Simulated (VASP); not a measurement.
Here is a VASP 6.6.1 calculation.

INCAR

```
SYSTEM = P
PREC = Accurate
ENCUT = 520
EDIFF = 1E-6
ISMEAR = -1
SIGMA = 0.08
LREAL = .FALSE.
LASPH = .TRUE.
NELM = 80
ALGO = Normal
ISIF = 2
LWAVE = .FALSE.
LCHARG = .TRUE.
GGA = PE
LELF = .TRUE.
LVHAR = .TRUE.
NBANDS = 12
```

Contents of KPOINTS:

```
Automatic mesh
0
G
  11 11 11
  0 0 0
```

The input POSCAR:

```
P
1.0
    0.0000000000      2.7217611378      2.7217611378
    2.7217611378      0.0000000000      2.7217611378
    2.7217611378      2.7217611378      0.0000000000
P
2
Direct
    0.0000000000      0.0000000000      0.0000000000
    0.2500000000      0.2500000000      0.2500000000
```

Potentials or basis: VASP PAW PBE potentials, release 64 (P).

Launch:

```console
$ cat potpaw_PBE.64/P/POTCAR > POTCAR
$ mpirun -np 1 vasp_std > vasp.out
```

Estimate the pressure.

0.8 GPa.

Predict the band gap on the k mesh.

zero (bands 5 and 6 overlap by 1.79 eV).

The PBE single point behind this (2 atoms in its input) took 21 s (wall time) on one MPI rank of AMD EPYC 7R13 (Zen 3). The host was shared with other jobs, which can slow a run.
